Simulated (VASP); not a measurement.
Runs of VASP 6.6.1 on Ir. The structure is that of space group P6_3/mmc (No. 194), or close to it. The cells are those of the table. This isn't the form of Ir at room conditions, which is fcc.

| task | cell | k mesh | gap on the mesh (eV) | pressure (GPa) | relaxed volume (Å³/atom) |
| --- | --- | --- | --- | --- | --- |
| single point | a = 2.703, b = 2.703, c = 4.387 Å, angles 90.0, 90.0, 120.0°, 2 atoms | 9 × 9 × 4 | none | 2.6 | - |
| single point | a = 2.705, b = 2.705, c = 4.386 Å, angles 90.0, 90.0, 120.0°, 2 atoms | 18 × 18 × 10 | none | 2.5 | - |
| single point | a = 2.718, b = 2.718, c = 4.439 Å, angles 90.0, 90.0, 120.0°, 2 atoms | 9 × 9 × 4 | none | (a) | - |
| relaxation of cell and atoms | relaxed from a = 2.703, b = 2.703, c = 4.387 Å, angles 90.0, 90.0, 120.0°, 2 atoms | 18 × 18 × 10 | none | 0.0 | 13.99 |
| relaxation of cell and atoms | relaxed from a = 2.718, b = 2.718, c = 4.439 Å, angles 90.0, 90.0, 120.0°, 2 atoms | 9 × 9 × 4 | none | 0.1 | (b) |

Alike in all rows: level LDA; potentials or basis VASP PAW LDA potentials, release 64 (Ir); no spin polarisation; cutoff (eV) 500; smearing gaussian 0.1 eV.

Question: Fill in the values left out.

Answer: (a) -6.4; (b) 13.96.

Caveats: spin-orbit coupling is left out, which moves the levels of the heavy elements; the cell stands under tension (at least some runs).

A k mesh can miss the band edges, and the runs leave out spin-orbit coupling on Ir.

A gap of «none» marks levels without a gap at the run's occupations.

Wall time of the runs with 2 atoms in the input: LDA single point (3 runs), 9.9 to 80 s each; LDA cell relaxation (2 runs), 28 s to 2.4 min each. They ran on one MPI rank of Intel Xeon (Emerald Rapids) or Intel Xeon 8481C. Launch command: `mpirun -np 1 vasp_std > vasp.out`. This isn't a like-for-like benchmark. The hosts were shared, so the times are rough.
